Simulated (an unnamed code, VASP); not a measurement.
Cd: VASP beside the unnamed code

INCAR

```
PREC = Accurate
ENCUT = 520
EDIFF = 1E-6
ISMEAR = -1
SIGMA = 0.1
LREAL = False
LASPH = True
NELM = 60
ALGO = Normal
ISIF = 2
LWAVE = False
LCHARG = True
GGA = CA
LELF = True
LVHAR = True
NBANDS = 12
```

Contents of KPOINTS:

```
Automatic mesh
0
Gamma
  14 14 14
```

File POSCAR:

```
Cd
1.0
   -1.6473915344      1.6473915344      1.6473915344
    1.6473915344     -1.6473915344      1.6473915344
    1.6473915344      1.6473915344     -1.6473915344
Cd
1
Direct
    0.0000000000      0.0000000000      0.0000000000
```

Input for the unnamed code:

```yaml
crystal:
  lattice:
    - [-1.6473915344, 1.6473915344, 1.6473915344]
    - [1.6473915344, -1.6473915344, 1.6473915344]
    - [1.6473915344, 1.6473915344, -1.6473915344]
  atoms:
    - { symbol: Cd, position: [0.0, 0.0, 0.0] }
hamiltonian:
  xc: lda
  pseudopotentials:
    kind: paw
    paw:
      Cd: "pseudopotentials/Cd.paw"
basis:
  ecutwfc: 420
  fft_grid_basis: typed
kpoints:
  mp_grid: { grid: [14, 14, 14], shift: [0, 0, 0] }
magnetization:
  spin_polarized: false
scf:
  occupations: { method: fermi_dirac, width: 0.1 }
  lower_state_search: "off"
output:
  stress: true
```

Alike in both runs: task single point; functional LDA; k mesh 14 × 14 × 14; occupations fermi-dirac, width 0.1 eV; no spin polarisation.

|  | VASP | unnamed code |
| --- | --- | --- |
| version | VASP 6.6.1 | unnamed code |
| potentials or method | VASP PAW LDA potentials, release 64 (Cd), cutoff 520 eV | plane waves (420 eV) with PAW, scalar-relativistic |
| valence electrons in the cell | 12 | 20 |

VASP gave:

| Quantity | Value |
| --- | --- |
| pressure (GPa) | 12.6 |

What did the unnamed code give for the same quantities?

Pressure (GPa): 11.5.

LDA's correlation is that of Perdew and Zunger in VASP and of Perdew and Wang (1992) in the unnamed code. VASP's potentials hold 12 valence electrons a cell and the unnamed code's 20, so a difference there can come from the potentials and not from the codes.

Cost of the runs:

- unnamed code: 0.99 s of wall time on 2 threads of an AMD EPYC 7R13 (Zen 3).

Each time is that of a single run on a shared host, so it is rough. A run may also have computed things that aren't shown. The unnamed code was a development build. These times show the scale of the cost.
